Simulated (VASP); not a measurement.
# Ta (Fm-3m) in VASP: settings compared, part 2 of 2

VASP 6.6.1. The steps go on from the part before.

### Step 4. Electric field gradients, LDA (18.07 Å³/atom)

This run uses another cell than the first one, of 18.07 Å³/atom.

File INCAR:

```
ALGO     = Normal         # electronic algorithm
EDIFF    = 1E-8           # SCF threshold, eV
ENCUT    = 400            # plane-wave cutoff, eV
GGA_COMPAT= False        
ISIF     = 2              # what is computed and relaxed
ISMEAR   = -1             # smearing method
LASPH    = True           # aspherical terms in the spheres
LCHARG   = False          # write CHGCAR
LEFG     = True         
LREAL    = False          # projectors in reciprocal space
LWAVE    = False          # write WAVECAR
NBANDS   = 12             # bands
NELM     = 120            # most SCF steps
PREC     = Accurate       # precision mode
SIGMA    = 0.05           # smearing width, eV
```

File KPOINTS:

```
k-points
0
Gamma
  14 14 14
```

File POSCAR:

```
Ta
1.0
    0.0000000000      2.0827884687      2.0827884687
    2.0827884687      0.0000000000      2.0827884687
    2.0827884687      2.0827884687      0.0000000000
Ta
1
Direct
    0.0000000000      0.0000000000      0.0000000000
```

Potentials or basis: VASP PAW LDA potentials, release 64 (Ta_pv).

The run is started by

```
$ cat potpaw_LDA.64/Ta_pv/POTCAR > POTCAR
$ mpirun -np 1 vasp_std > vasp.out
```

OUTCAR:

```text
EDIFF = 1E-8
   ENCUT = 400
   ISIF = 2
   ISMEAR = -1
   LASPH = True
   LREAL = False
   NELM = 120
   PREC = Accurate

 ion  position               nearest neighbor table
   1  0.000  0.000  0.000-

  LATTYP: Found a face centered cubic cell.
 ALAT       =     4.1655769374

  Lattice vectors:

 A1 = (   0.0000000000,   2.0827884687,   2.0827884687)
 A2 = (   2.0827884687,   0.0000000000,   2.0827884687)
 A3 = (   2.0827884687,   2.0827884687,   0.0000000000)

[... 563 lines left out ...]
    total drift:                                0.000000     -0.000000      0.000000

  FREE ENERGIE OF THE ION-ELECTRON SYSTEM (eV)
  ---------------------------------------------------
  free  energy   TOTEN  =       -12.5393021159 eV

  energy  without entropy=      -12.5293969418  energy(sigma->0) =      -12.53434953

 Electric field gradients (V/A^2)
---------------------------------------------------------------------
 ion       V_xx      V_yy      V_zz      V_xy      V_xz      V_yz
---------------------------------------------------------------------
   1      -0.000     0.000     0.000    -0.000    -0.000    -0.000
---------------------------------------------------------------------

 Electric field gradients after diagonalization (V/A^2)
 (convention: |V_zz| > |V_xx| > |V_yy|)
----------------------------------------------------------------------
 ion       V_xx      V_yy      V_zz     asymmetry (V_yy - V_xx)/ V_zz
----------------------------------------------------------------------
   1       0.000     0.000    -0.001       0.000
----------------------------------------------------------------------

           NMR quadrupolar parameters

 Cq : quadrupolar parameter    Cq=e*Q*V_zz/h
 eta: asymmetry parameters     (V_yy - V_xx)/ V_zz
 Q  : nuclear electric quadrupole moment in mb (millibarn)
----------------------------------------------------------------------
 ion       Cq(MHz)       eta       Q (mb)
----------------------------------------------------------------------
   1      -0.000       0.000       1.000
----------------------------------------------------------------------
```

stdout:

```text
POSCAR found type information on POSCAR Ta
 POSCAR found :  1 types and       1 ions
 scaLAPACK will be used
 LDA part: xc-table for (Slater(with rela. corr.)+CA(PZ))
 , standard interpolation
 POSCAR, INCAR and KPOINTS ok, starting setup
 FFT: planning ... GRIDC
 FFT: planning ... GRID_SOFT
 FFT: planning ... GRID
 WAVECAR not read
 entering main loop
ion   1
```

Run time: 9.4 s. Hardware: 1 thread of Intel Xeon (Emerald Rapids), shared host; peak memory 0.13 GiB.

Results:

```
Free energy                             : -12.5393 eV
Pressure                                : -3.1 GPa
Band gap on the k mesh                  : zero (an odd number of electrons rules out a gap without spin polarisation)
Largest electric field gradient by atom : under 0.05 V/Å² on every atom
```

Caveat: the cell stands under tension; spin-orbit coupling is left out, which moves the levels of the heavy elements.

### Step 5. Electric field gradients, PBE (17.70 Å³/atom)

File INCAR:

```
PREC     = Accurate       # precision mode
ENCUT    = 400            # plane-wave cutoff, eV
EDIFF    = 1E-8           # SCF threshold, eV
ISMEAR   = -1             # smearing method
SIGMA    = 0.05           # smearing width, eV
LREAL    = F              # projectors in reciprocal space
LASPH    = T              # aspherical terms in the spheres
NELM     = 120            # most SCF steps
ALGO     = Normal         # electronic algorithm
ISIF     = 2              # what is computed and relaxed
LWAVE    = F              # write WAVECAR
LCHARG   = F              # write CHGCAR
GGA      = PE             # functional
LEFG     = T            
NBANDS   = 12             # bands
GGA_COMPAT= F
```

File KPOINTS:

```
regular mesh
0
Gamma
  14 14 14
```

File POSCAR:

```
Ta
1.0
    0.0000000000      2.0685896790      2.0685896790
    2.0685896790      0.0000000000      2.0685896790
    2.0685896790      2.0685896790      0.0000000000
Ta
1
Direct
    0.0000000000      0.0000000000      0.0000000000
```

Potentials or basis: VASP PAW PBE potentials, release 64 (Ta_pv).

The run is started by

```
$ cat potpaw_PBE.64/Ta_pv/POTCAR > POTCAR
$ mpirun -np 1 vasp_std > vasp.out
```

OUTCAR:

```text
PREC = Accurate
   ENCUT = 400
   EDIFF = 1E-8
   ISMEAR = -1
   LREAL = F
   LASPH = T
   NELM = 120
   ISIF = 2
   GGA = PE

 ion  position               nearest neighbor table
   1  0.000  0.000  0.000-

  LATTYP: Found a face centered cubic cell.
 ALAT       =     4.1371793580

  Lattice vectors:

 A1 = (   0.0000000000,   2.0685896790,   2.0685896790)
 A2 = (   2.0685896790,   0.0000000000,   2.0685896790)
[... 565 lines left out ...]
    total drift:                                0.000000     -0.000000      0.000000

  FREE ENERGIE OF THE ION-ELECTRON SYSTEM (eV)
  ---------------------------------------------------
  free  energy   TOTEN  =       -11.5330407124 eV

  energy  without entropy=      -11.5236449553  energy(sigma->0) =      -11.52834283

 Electric field gradients (V/A^2)
---------------------------------------------------------------------
 ion       V_xx      V_yy      V_zz      V_xy      V_xz      V_yz
---------------------------------------------------------------------
   1      -0.000    -0.000    -0.000    -0.000    -0.000    -0.000
---------------------------------------------------------------------

 Electric field gradients after diagonalization (V/A^2)
 (convention: |V_zz| > |V_xx| > |V_yy|)
----------------------------------------------------------------------
 ion       V_xx      V_yy      V_zz     asymmetry (V_yy - V_xx)/ V_zz
----------------------------------------------------------------------
   1       0.000     0.000    -0.001       0.000
----------------------------------------------------------------------

           NMR quadrupolar parameters

 Cq : quadrupolar parameter    Cq=e*Q*V_zz/h
 eta: asymmetry parameters     (V_yy - V_xx)/ V_zz
 Q  : nuclear electric quadrupole moment in mb (millibarn)
----------------------------------------------------------------------
 ion       Cq(MHz)       eta       Q (mb)
----------------------------------------------------------------------
   1      -0.000       0.000       1.000
----------------------------------------------------------------------
```

OSZICAR:

```text
N       E                     dE             d eps       ncg     rms          rms(c)
DAV:   1     0.527979322593E+02    0.52798E+02   -0.53214E+03  2512   0.725E+02
DAV:   2    -0.111501194662E+02   -0.63948E+02   -0.62488E+02  2808   0.219E+02
DAV:   3    -0.119883352219E+02   -0.83822E+00   -0.83350E+00  2944   0.246E+01
DAV:   4    -0.119903852642E+02   -0.20500E-02   -0.20499E-02  2824   0.135E+00
DAV:   5    -0.119903922493E+02   -0.69851E-05   -0.69849E-05  2940   0.721E-02    0.137E+01
DAV:   6    -0.116462688443E+02    0.34412E+00   -0.27462E-01  2924   0.566E+00    0.679E+00
DAV:   7    -0.115346363501E+02    0.11163E+00   -0.30360E-01  2888   0.530E+00    0.342E-01
DAV:   8    -0.115331847127E+02    0.14516E-02   -0.68431E-03  2700   0.810E-01    0.247E-01
DAV:   9    -0.115330467618E+02    0.13795E-03   -0.32894E-04  2892   0.189E-01    0.274E-02
DAV:  10    -0.115330406230E+02    0.61388E-05   -0.74927E-06  2764   0.283E-02    0.197E-03
DAV:  11    -0.115330408550E+02   -0.23199E-06   -0.13712E-07  2848   0.411E-03    0.391E-04
DAV:  12    -0.115330406932E+02    0.16181E-06   -0.21573E-09  1744   0.401E-04    0.144E-04
DAV:  13    -0.115330407145E+02   -0.21362E-07   -0.25848E-10  1392   0.170E-04    0.236E-05
DAV:  14    -0.115330407124E+02    0.21382E-08   -0.44306E-11  1316   0.771E-05
   1 F= -.11533041E+02 E0= -.11528343E+02  d E =-.939576E-02
```

stdout:

```text
POSCAR found type information on POSCAR Ta
 POSCAR found :  1 types and       1 ions
 scaLAPACK will be used
 LDA part: xc-table for (Slater+PW92), standard interpolation
 POSCAR, INCAR and KPOINTS ok, starting setup
 FFT: planning ... GRIDC
 FFT: planning ... GRID_SOFT
 FFT: planning ... GRID
 WAVECAR not read
 entering main loop
ion   1
```

Wall time 19 s (1 thread of Intel Xeon (Emerald Rapids), shared host); peak memory 0.13 GiB.

What came out:

* Free energy: -11.5330 eV
* Pressure: 13.1 GPa
* Band gap on the k mesh: zero (an odd number of electrons rules out a gap without spin polarisation)
* Largest electric field gradient by atom: under 0.05 V/Å² on every atom

Levels at points of the mesh, in eV from the Fermi level:
```csv
k point,band 1,band 2,band 3,band 4,band 5,band 6,band 7,band 8,band 9,band 10
"(0.00, 0.00, 0.00)",-33.42,-33.42,-33.42,-8.40,0.41,0.41,0.41,3.65,3.65,12.61
"(0.50, 0.00, 0.00)",-34.66,-33.59,-33.59,-4.89,0.15,0.15,0.87,6.19,6.19,10.85
"(0.50, 0.50, 0.00)",-34.58,-33.87,-33.87,-4.75,-3.66,3.23,6.19,6.95,6.95,11.59
```

Caveat: the cell stands under pressure; spin-orbit coupling is left out, which moves the levels of the heavy elements.

### Step 6. Overview

| level | potentials or basis | cell | smearing | gap on the mesh (eV) | pressure (GPa) |
| --- | --- | --- | --- | --- | --- |
| PBE | VASP PAW PBE potentials, release 64 (Ta_pv) | a = 2.925 Å, angles 60.0°, 1 atom | methfessel-paxton 0.025 eV | none | 13.2 |
| PBE | VASP PAW PBE potentials, release 64 (Ta_pv) | a = 2.986 Å, angles 60.0°, 1 atom | fermi-dirac 0.05 eV | none | 0.0 |
| LDA | VASP PAW LDA potentials, release 64 (Ta_pv) | a = 2.946 Å, angles 60.0°, 1 atom | fermi-dirac 0.05 eV | none | -3.1 |
| PBE | VASP PAW PBE potentials, release 64 (Ta_pv) | a = 2.925 Å, angles 60.0°, 1 atom | fermi-dirac 0.05 eV | none | 13.1 |

Alike in all rows: task electric field gradients; no spin polarisation; k mesh 14 × 14 × 14; cutoff (eV) 400.

Caveats: spin-orbit coupling is left out, which moves the levels of the heavy elements; the cell stands under pressure (at least some runs); the cell stands under tension (at least some runs).

Total energies depend on the potentials used, so only differences within one code and one set of settings carry meaning.
